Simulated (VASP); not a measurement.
Wanted: the native input for a VASP 6.6.1 run.

* Task: single point
* Functional: PBE
* Potentials or basis: VASP PAW PBE potentials, release 64 (Ni, Ge_d)
* Cutoff: 520 eV
* k mesh: 8 × 10 × 6
* Occupations: gaussian, width 0.1 eV
* Spin: no spin polarisation
* Dipole correction: no
* Further INCAR settings: ALGO = Normal; EDIFF = 1e-06; NBANDS = 58

The structure of NiGe lies in POSCAR:

```
NiGe
1.0
    5.3033768106      0.0000000000      0.0000000000
    0.0000000000      3.4218777752      0.0000000000
    0.0000000000      0.0000000000      5.6883945308
Ni Ge
4 4
Direct
    0.9914426423      0.7500000000      0.1866487308
    0.0085573577      0.2500000000      0.8133512692
    0.5085573577      0.2500000000      0.6866487308
    0.4914426423      0.7500000000      0.3133512692
    0.8142341032      0.7500000000      0.5887706849
    0.1857658968      0.2500000000      0.4112293151
    0.6857658968      0.2500000000      0.0887706849
    0.3142341032      0.7500000000      0.9112293151
```

These files were run (other wordings do the same):

INCAR

```
SYSTEM = NiGe
PREC = Accurate
ENCUT = 520
EDIFF = 1E-6
ISMEAR = 0
SIGMA = 0.1
LREAL = .False.
LASPH = .True.
NELM = 60
ALGO = Normal
ISIF = 2
LWAVE = .False.
LCHARG = .False.
GGA = PE
NBANDS = 58
```

KPOINTS

```
regular mesh
0
Gamma
  8 10 6
  0 0 0
```

Potentials or basis: VASP PAW PBE potentials, release 64 (Ni, Ge_d).

Run with:

```bash
$ cat potpaw_PBE.64/Ni/POTCAR potpaw_PBE.64/Ge_d/POTCAR > POTCAR
$ mpirun -np 1 vasp_std > vasp.out
```

Results of the run:

```
Pressure               : 9.7 GPa
Largest force          : 0.007 eV/Å
Band gap on the k mesh : zero (bands 48 and 49 overlap by 1.62 eV)
```

Caveat: the cell stands under pressure.

Wall time 6.6 min on 1 thread of Intel(R) Xeon(R) Platinum 8488C (Sapphire Rapids), with other jobs on the host, peak memory 0.59 GiB.
